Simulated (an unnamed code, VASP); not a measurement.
One calculation of CO2, two programs

```
C O
1.0
     4.78455    0.00000    0.00000
     0.00000    6.31554    0.00000
     0.00000    0.00000    5.67889
C O
4 8
Direct
  0.50000 0.85374 0.75000
  0.00000 0.35374 0.75000
  0.00000 0.64626 0.25000
  0.50000 0.14626 0.25000
  0.70142 0.14557 0.13625
  0.29858 0.14557 0.36375
  0.79858 0.64557 0.13625
  0.20142 0.35443 0.86375
  0.20142 0.64557 0.36375
  0.79858 0.35443 0.63625
  0.70142 0.85443 0.63625
  0.29858 0.85443 0.86375
```

Alike in both runs: functional r2SCAN; k mesh 5 × 4 × 4; occupations fermi-dirac, width 0.02 eV; no spin polarisation.

The unnamed code relaxed the structure, and its values are those at the end. VASP's run is a single point on that final structure, the one shown.

```csv
,VASP,unnamed code
version,VASP 6.6.1,unnamed code
potentials or method,"VASP PAW PBE potentials, release 64 (C, O)","plane-wave PAW, scalar-relativistic"
plane-wave cutoff (eV),520,500
valence electrons in the cell,64,64
```

|  | VASP | unnamed code | unnamed code less VASP |
| --- | --- | --- | --- |
| gap on the k mesh at the Fermi level (eV) | 7.34 | 7.36 | +0.024 |
| pressure (GPa) | 2.4 | 0.4 | -1.93 |
| rms of the force components (eV/Å) | 0.376 | 0.004 | -0.3717 |

VASP's potentials were made for PBE, not for r2SCAN. The unnamed code's warnings: stress scf threshold loose.

Noted on VASP's run: the standard files for N, O and F lose accuracy on very short bonds.

Run times:

|  | unnamed code | VASP |
| --- | --- | --- |
| wall time | 77 s | not given |
| run on | 1 thread | 1 core |
| processor | Arm Neoverse V2 | Intel Xeon 6975P-C (Granite Rapids) |
| launch command | `dft run input.yaml --threads 1 --pin off --max-ram 3072MiB --backend cpu --events-out ev --progress --plain --runs-dir out` | `mpirun -np 1 vasp_std > vasp.out` |

Each run was timed once on a host shared with other jobs, which can slow it. The unnamed code's time covers its whole relaxation, of 3 steps. The unnamed code was a development build. These times show the scale of the cost.
